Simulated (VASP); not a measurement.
Write the native input for VASP 6.6.1 that does the following.

* Task: single point
* Functional: PBEsol
* Potentials or basis: VASP PAW PBE potentials, release 64 (Br, I, K_sv)
* Cutoff: 500 eV
* k mesh: 4 × 4 × 4
* Occupations: gaussian, width 0.01 eV
* Spin: no spin polarisation
* Dipole correction: no
* Further INCAR settings: ALGO = Normal; EDIFF = 1e-06; NBANDS = 24

The structure of K2IBr lies in POSCAR:

```
K2IBr
1.0
    2.4182725708      1.3961903197      7.9198857774
   -2.4182725708      1.3961903197      7.9198857774
    0.0000000000     -2.7923806394      7.9198857774
Br I K
1 1 2
Direct
    1.0000000000      0.0000000000      0.0000000000
    0.5000000000      0.5000000000      0.5000000000
    0.2558971245      0.2558971245      0.2558971245
    0.7441028755      0.7441028755      0.7441028755
```

One way to write it, as run:

INCAR

```
PREC = Accurate
ENCUT = 500
EDIFF = 1E-6
ISMEAR = 0
SIGMA = 0.01
LREAL = F
LASPH = T
NELM = 120
ALGO = Normal
ISIF = 2
LWAVE = F
LCHARG = F
GGA = PS
NBANDS = 24
GGA_COMPAT = F
```

KPOINTS

```
Automatic mesh
0
Gamma
  4 4 4
```

Potentials or basis: VASP PAW PBE potentials, release 64 (Br, I, K_sv).

Launch:

```sh
$ cat potpaw_PBE.64/Br/POTCAR potpaw_PBE.64/I/POTCAR potpaw_PBE.64/K_sv/POTCAR > POTCAR
$ mpirun -np 1 vasp_std > vasp.out
```

It gave:

```json
{
 "Pressure": "-0.3 GPa",
 "Largest force": "0.014 eV/Å",
 "Band gap on the k mesh": "3.69 eV"
}
```

Caveat: the PAW data sets were made with another functional, which shifts forces and pressure a little; spin-orbit coupling is left out, which moves the levels of the heavy elements.

Run time: 3.7 min on 1 thread of Intel(R) Xeon(R) Processor (Emerald Rapids), with other jobs on the host, peak memory 0.54 GiB.
